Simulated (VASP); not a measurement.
Write the native input for VASP 6.6.1 that does the following.

| Quantity | Value |
| --- | --- |
| Task | single point |
| Functional | LDA |
| Potentials or basis | VASP PAW LDA potentials, release 64 (Re, S) |
| Cutoff | 520 eV |
| k mesh | 4 × 4 × 1 |
| Occupations | gaussian, width 0.01 eV |
| Spin | no spin polarisation |
| Dipole correction | no |
| Further INCAR settings | ALGO = Normal; EDIFF = 1e-06; NBANDS = 94; NELMDL = -8 |

The structure of ReS2 lies in POSCAR:

```
ReS2
1.0
    6.2971963801     -0.0070283613      0.0000000000
    3.0861475235      5.6045564958      0.0000000000
    0.0000000000      0.0000000000     23.0000000000
Re S
8 16
Direct
    0.2599904782      0.1783559710      0.3667337334
    0.3826988648      0.5526752851      0.3713786455
    0.8333221830      0.1513039227      0.3684421521
    0.8093674379      0.5800343029      0.3696175270
    0.1507354212      0.9124524917      0.6299257010
    0.2734437856      1.2867717726      0.6345706216
    0.7240668626      0.8850935216      0.6316868196
    0.7001120974      1.3138239118      0.6328622017
    1.0052004520      0.7696332336      0.3180424199
    0.4662931705      0.8010612393      0.3108220727
    0.1762280023      0.9298382093      0.4271518748
    0.1370542918      0.4711060729      0.4368304296
    0.6375698539      0.9617836557      0.4198731829
    0.9661378498      0.3073654618      0.2936716259
    0.6762406681      0.4247612645      0.4445144593
    0.5055827070      0.2601706144      0.3013828182
    0.8958644320      1.5033442110      0.5814311816
    0.3572062609      1.5352896456      0.5741524722
    0.0671411743      1.6640665955      0.6904822606
    0.0278514869      1.2049572591      0.6999215374
    0.5282338402      1.6954946388      0.6832619508
    0.8571936129      1.0403667117      0.5567898682
    0.5672964499      1.1577624330      0.7076327085
    0.3963799992      0.9940218062      0.5644739090
```

One way to write it, as run:

INCAR

```
SYSTEM = ReS2
PREC = Accurate
ENCUT = 520
EDIFF = 1E-6
ISMEAR = 0
SIGMA = 0.01
LREAL = .False.
LASPH = .True.
NELM = 120
ALGO = Normal
ISIF = 2
LWAVE = .False.
LCHARG = .False.
GGA = CA
NBANDS = 94
GGA_COMPAT = .False.
NELMDL = -8
```

KPOINTS

```
Automatic mesh
0
Gamma
  4 4 1
  0 0 0
```

Potentials or basis: VASP PAW LDA potentials, release 64 (Re, S).

Run with:

```console
$ cat potpaw_LDA.64/Re/POTCAR potpaw_LDA.64/S/POTCAR > POTCAR
$ mpirun -np 1 vasp_std > vasp.out
```

It gave:

```yaml
Largest_force: 0.173 eV/Å
Band_gap_on_the_k_mesh: 1.37 eV
```

Caveat: spin-orbit coupling is left out, which moves the levels of the heavy elements.

It took 38 min on 1 thread of Intel(R) Xeon(R) Platinum 8559C (Emerald Rapids), with other jobs on the host, peak memory 0.87 GiB.
